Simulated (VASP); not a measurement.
# Ag in VASP: single point with PBE

Aim: the single point of Ag with PBE.

Program: VASP 6.6.1. These are calculated values, not measurements. Logs are shortened: lines on timing, memory, paths and dates and some standing lists are left out, and cuts for length are marked.

### Step 1. The cell of the first run

The cell holds a molecule in a box, 1 atom: a = 15.000 Å, b = 15.500 Å, c = 16.000 Å, α = 90.00°, β = 90.00°, γ = 90.00°.

### Step 2. Single point, PBE, collinear spin

INCAR reads:

```
PREC = Accurate ; ENCUT = 400
EDIFF = 1E-6 ; ISMEAR = 0
SIGMA = 0.005 ; LREAL = False
LASPH = True ; NELM = 200
ALGO = Normal ; ISIF = 2
LWAVE = False ; LCHARG = False
ISPIN = 2 ; MAGMOM = 1
LORBIT = 11 ; LMAXMIX = 4
GGA = PE ; NBANDS = 16
ISYM = 0 ; GGA_COMPAT = False
NELMDL = -8
```

KPOINTS reads:

```
regular mesh
0
Gamma
  1 1 1
```

POSCAR reads:

```
Ag
1.0
   15.0000000000      0.0000000000      0.0000000000
    0.0000000000     15.5000000000      0.0000000000
    0.0000000000      0.0000000000     16.0000000000
Ag
1
Direct
    0.5000000000      0.5000000000      0.5000000000
```

Potentials or basis: VASP PAW PBE potentials, release 64 (Ag).

Launch:

```
$ cat potpaw_PBE.64/Ag/POTCAR > POTCAR
$ mpirun -np 1 vasp_gam > vasp.out
```

OUTCAR:

```text
PREC = Accurate
   ENCUT = 400
   EDIFF = 1E-6
   ISMEAR = 0
   LREAL = False
   LASPH = True
   NELM = 200
   ISIF = 2
   ISPIN = 2
   LORBIT = 11
   GGA = PE
   ISYM = 0
   NELMDL = -8

 ion  position               nearest neighbor table
   1  0.500  0.500  0.500-

IMPORTANT INFORMATION: All symmetrisations will be switched off!
NOSYMM: (Re-)initialisation of all symmetry stuff for point group C_1.

----------------------------------------------------------------------------------------

                                     Primitive cell

  volume of cell :    3720.0000

  direct lattice vectors                    reciprocal lattice vectors
    15.000000000  0.000000000  0.000000000     0.066666667  0.000000000  0.000000000
     0.000000000 15.500000000  0.000000000     0.000000000  0.064516129  0.000000000
     0.000000000  0.000000000 16.000000000     0.000000000  0.000000000  0.062500000

  length of vectors
    15.000000000 15.500000000 16.000000000     0.066666667  0.064516129  0.062500000

  position of ions in fractional coordinates (direct lattice)
     0.500000000  0.500000000  0.500000000

  ion indices of the primitive-cell ions
   primitive index   ion index
                 1           1

----------------------------------------------------------------------------------------

 KPOINTS: regular mesh

Automatic generation of k-mesh.
 Grid dimensions read from file:
 generate k-points for:    1    1    1

 Generating k-lattice:

  Cartesian coordinates                     Fractional coordinates (reciprocal lattice)
     0.066666667  0.000000000  0.000000000     1.000000000  0.000000000  0.000000000
     0.000000000  0.064516129  0.000000000     0.000000000  1.000000000  0.000000000
     0.000000000  0.000000000  0.062500000     0.000000000  0.000000000  1.000000000

  Length of vectors
     0.066666667  0.064516129  0.062500000

  Shift w.r.t. Gamma in fractional coordinates (k-lattice)
     0.000000000  0.000000000  0.000000000

 Subroutine IBZKPT returns following result:
 ===========================================

 Found      1 irreducible k-points:

 Following reciprocal coordinates:
            Coordinates               Weight
  0.000000  0.000000  0.000000      1.000000
   k-points           NKPTS =      1   k-points in BZ     NKDIM =      1   number of bands    NBANDS=     16
   number of dos      NEDOS =    301   number of ions     NIONS =      1
   total plane-waves  NPLWV = ******
   dimension x,y,z NGX =    98 NGY =  108 NGZ =  108
   dimension x,y,z NGXF=   196 NGYF=  216 NGZF=  216
   ions per type =               1
   NGX,Y,Z   is equivalent  to a cutoff of  10.86, 11.58, 11.22 a.u.
   NGXF,Y,Z  is equivalent  to a cutoff of  21.72, 23.17, 22.44 a.u.
 SYSTEM =  unknown system
   PREC   = accura    normal or accurate (medium, high low for compatibility)
   ISTART =      0    job   : 0-new  1-cont  2-samecut
   ICHARG =      2    charge: 1-file 2-atom 10-const
   ISPIN  =      2    spin polarized calculation?
   LNONCOLLINEAR =      F non collinear calculations
   LSORBIT =      F    spin-orbit coupling
   LASPH  =      T    aspherical Exc in radial PAW
   ENCUT  =  400.0 eV  29.40 Ry    5.42 a.u.  24.46 25.28 26.09*2*pi/ulx,y,z
   NELM   =    200;   NELMIN=  2; NELMDL= -8     # of ELM steps
   EDIFF  = 0.1E-05   stopping-criterion for ELM
   LREAL  =      F    real-space projection
   EDIFFG = 0.1E-04   stopping-criterion for IOM
   NSW    =      0    number of steps for IOM
   IBRION =     -1    ionic relax: 0-MD 1-quasi-New 2-CG
   NFREE  =      0    steps in history (QN), initial steepest desc. (CG)
   ISIF   =      2    stress and relaxation
   ISYM   =      0    0-nonsym 1-usesym 2-fastsym
   POTIM  = 0.5000    time-step for ionic-motion
   TEBEG  =    0.0;   TEEND  =   0.0 temperature during run
   PSTRESS=    0.0 pullay stress
   NELECT =      11.0000    total number of electrons
   NUPDOWN=      -1.0000    fix difference up-down
   EMIN   =  10.00;   EMAX   =-10.00  energy-range for DOS
   EFERMI =   0.00;   METHOD = LEGACY
   ISMEAR =     0;   SIGMA  =   0.01  broadening in eV -4-tet -1-fermi 0-gaus
   EFERMI_NEDOS =   21; number of points for ismear=-14 and -15
   IALGO  =     38    algorithm
   IMIX   =      4    mixing-type and parameters
     AMIX     =   0.40;   BMIX     =  1.00
     AMIX_MAG =   1.60;   BMIX_MAG =  1.00
  volume/ion in A,a.u.               =    3720.00     25103.80
  Fermi-wavevector in a.u.,A,eV,Ry     =   0.234977  0.444042  0.751233  0.055214
  Thomas-Fermi vector in A             =   1.033633
   LORBIT       =     11    0 simple, 1 ext, 2 COOP (PROOUT), +10 PAW based schemes
   GGA     = PE    functional components
   LHFCALC =     F    Hartree Fock is set to
   AEXX    =    0.0000 exact exchange contribution
   IVDW    =     0    specifies the selected vdW correction
   LEPSILON=     F    determine dielectric tensor
   LRPA    =     F    only Hartree local field effects (RPA)
 spin polarized calculation
 Gauss-broadening in eV      SIGMA  =   0.01
  energy-cutoff  :      400.00
  volume of cell :     3720.00
 maximum number of plane-waves:     33758
 NGX is ok and might be reduce to    98

 number of electron      10.9999997 magnetization       1.0000000

 Free energy of the ion-electron system (eV)
  ---------------------------------------------------
  ext. energy  EPLUGINS =         0.00000000
  ---------------------------------------------------
  free energy    TOTEN  =        -0.19825798 eV

  energy without entropy =       -0.19825798  energy(sigma->0) =       -0.19825798

 E-fermi :  -4.6381     XC(G=0):  -0.2568

 val. band max:       -4.6711006669   @ k =   0.0000   0.0000   0.0000
 cond. band min:      -3.8973292990   @ k =   0.0000   0.0000   0.0000
 fundamental gap:      0.7737713679
 Fermi energy:        -4.6380529762

 spin component 1

 k-point     1 :       0.0000    0.0000    0.0000
  band No.  band energies     occupation
      1      -7.4411      1.00000
      2      -7.4411      1.00000
      3      -7.4411      1.00000
      4      -7.4411      1.00000
      5      -7.4411      1.00000
      6      -4.6711      1.00000
      7      -0.9079      0.00000
      8      -0.9069      0.00000
      9      -0.9055      0.00000
     10      -0.1190      0.00000
     11       0.4873      0.00000
     12       0.5174      0.00000
     13       0.5805      0.00000
     14       0.6309      0.00000
     15       0.6693      0.00000
     16       0.7118      0.00000
 Fermi energy:        -4.6380529762

 spin component 2

 k-point     1 :       0.0000    0.0000    0.0000
  band No.  band energies     occupation
      1      -7.2349      1.00000
      2      -7.2348      1.00000
      3      -7.2348      1.00000
      4      -7.2348      1.00000
      5      -7.2348      1.00000
      6      -3.8973      0.00000
      7      -0.1763      0.00000
      8      -0.1735      0.00000
      9      -0.1699      0.00000
     10       0.0566      0.00000
     11       0.6191      0.00000
     12       0.6620      0.00000
     13       0.7427      0.00000
     14       0.7758      0.00000
     15       0.7861      0.00000
     16       0.8133      0.00000

------------------------ aborting loop because EDIFF is reached ----------------------------------------

  FORCE on cell =-STRESS in cart. coord.  units (eV):
  Direction    XX          YY          ZZ          XY          YZ          ZX
  --------------------------------------------------------------------------------------
  -------------------------------------------------------------------------------------
  Total       -0.0546187     -0.0546508     -0.0562381      0.0000000      0.0000000      0.0000000
  in kB       -0.0235239     -0.0235377     -0.0242214      0.0000000      0.0000000      0.0000000
  external PRESSURE =      -0.0237610 kB  Pullay stress =       0.0000000 kB

 VOLUME and BASIS-vectors are now :
 -----------------------------------------------------------------------------
  energy-cutoff  :      400.00
  volume of cell :     3720.00
      direct lattice vectors                 reciprocal lattice vectors
    15.000000000  0.000000000  0.000000000     0.066666667  0.000000000  0.000000000
     0.000000000 15.500000000  0.000000000     0.000000000  0.064516129  0.000000000
     0.000000000  0.000000000 16.000000000     0.000000000  0.000000000  0.062500000

 POSITION                                       TOTAL-FORCE (eV/Angst)
 -----------------------------------------------------------------------------------
      7.50000      7.75000      8.00000         0.000000      0.000000      0.000000
 -----------------------------------------------------------------------------------
    total drift:                                0.000000      0.000000      0.000000

  FREE ENERGIE OF THE ION-ELECTRON SYSTEM (eV)
  ---------------------------------------------------
  free  energy   TOTEN  =        -0.1982579756 eV

  energy  without entropy=       -0.1982579756  energy(sigma->0) =       -0.19825798

 total charge

# of ion       s       p       d       tot
------------------------------------------
    1        0.367   0.000   9.339   9.706

 magnetization (x)

# of ion       s       p       d       tot
------------------------------------------
    1        0.367   0.000  -0.023   0.344
```

It took 5.3 min on 1 thread of Intel Xeon 8481C, shared host; peak memory 2.4 GiB.

What came out:

| Quantity | Value |
| --- | --- |
| Free energy | -0.1983 eV |
| Gap between the frontier levels | 0.77 eV |
| Net moment | 1.00 μB per cell |
| Site moments | Ag +0.34 μB |
| Valence electrons inside the program's atomic spheres | Ag 9.71 |
